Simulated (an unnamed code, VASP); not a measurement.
# One calculation of Pd4Pt, two programs

```xyz
5
Lattice="4.3060 0.0000 0.0000 -2.1530 3.7291 0.0000 0.0000 0.0000 5.4071" Properties=species:S:1:pos:R:3 pbc="T T T"
Pd    0.0000    2.4861    0.8351
Pd    2.1530    1.2430    4.5720
Pd    0.0000    2.4861    3.4844
Pd    2.1530    1.2430    1.9226
Pt    0.0000    0.0000    0.0000
```

Alike in both runs: task single point; functional PBE; k mesh 6 × 6 × 4; occupations gaussian, width 0.1 eV; collinear spin.

|  | VASP | unnamed code |
| --- | --- | --- |
| version | VASP 6.6.1 | unnamed code |
| potentials or method | VASP PAW PBE potentials, release 64 (Pd, Pt) | scalar-relativistic, plane waves, PAW |
| plane-wave cutoff (eV) | 520 | 420 |
| valence electrons in the cell | 50 | 90 |

VASP gave:

| Property | Result |
| --- | --- |
| gap on the k mesh at the Fermi level (eV) | none |
| pressure (GPa) | -0.3 |
| traceless stress, the component that is largest in VASP (GPa) | -0.66 |
| rms of the force components (eV/Å) | 0.030 |
| net moment per atom (μB) | 0.00 |

Q: Estimate the unnamed code's values.

A: gap on the k mesh at the Fermi level (eV): none; pressure (GPa): 0.0; traceless stress, the component that is largest in VASP (GPa): -0.69; rms of the force components (eV/Å): 0.032; net moment per atom (μB): 0.00.

Atom by atom the forces differ by 0.002 eV/Å (rms over components). A gap of «none» marks a metal or a gap that the smearing closes. VASP's potentials hold 50 valence electrons a cell and the unnamed code's 90, so a difference there can come from the potentials and not from the codes. The unnamed code's warnings: seeded moment not kept.

Neither program's run includes spin-orbit coupling.

Time and hardware:

|  | VASP | unnamed code |
| --- | --- | --- |
| wall time | not given | 14 s |
| run on | 1 core | 1 thread |
| processor | Intel Xeon 6975P-C (Granite Rapids) | Intel Xeon Platinum 8488C (Sapphire Rapids) |
| launch command | `mpirun -np 1 vasp_std > vasp.out` | `dft run input.yaml --threads 1 --pin off --max-ram 2560MiB --backend cpu --events-out ev --progress --plain --runs-dir out` |

Each run was timed once on a shared host, so it is rough. A run may also have computed things that aren't shown. The unnamed code was a development build. These times show the scale of the cost.
